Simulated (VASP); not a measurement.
A run of VASP 6.6.1 is set up as follows.

Contents of INCAR:

```
SYSTEM = SiC
PREC = Accurate
ENCUT = 600
EDIFF = 1E-6
ISMEAR = 0
SIGMA = 0.01
LREAL = .False.
LASPH = .True.
NELM = 120
ALGO = Normal
ISIF = 2
LWAVE = .False.
LCHARG = .False.
GGA = PS
NBANDS = 11
GGA_COMPAT = .False.
```

KPOINTS

```
Automatic mesh
0
Gamma
  10 10 10
  0 0 0
```

POSCAR

```
SiC
1.0
    0.0000000000      2.1637996205      2.1637996205
    2.1637996205      0.0000000000      2.1637996205
    2.1637996205      2.1637996205      0.0000000000
Si C
1 1
Direct
    0.0000000000      0.0000000000      0.0000000000
    0.2500000000      0.2500000000      0.2500000000
```

Potentials or basis: VASP PAW PBE potentials, release 64 (Si, C).

Launch:

```bash
$ cat potpaw_PBE.64/Si/POTCAR potpaw_PBE.64/C/POTCAR > POTCAR
$ mpirun -np 1 vasp_std > vasp.out
```

Question: Predict the band gap on the k mesh.

Answer: 1.21 eV (least direct gap 4.47 eV).

Question: What does it give for the pressure?

Answer: 4.9 GPa.

Caveat: the cell stands under pressure; the PAW data sets were made with another functional, which shifts forces and pressure a little. A k mesh can miss the band edges.

Cost: the PBEsol single point behind this (2 atoms in its input) took 6.8 s of wall time on one MPI rank of Intel Xeon Platinum 8259CL (Skylake/Cascade Lake). The host was shared with other jobs.
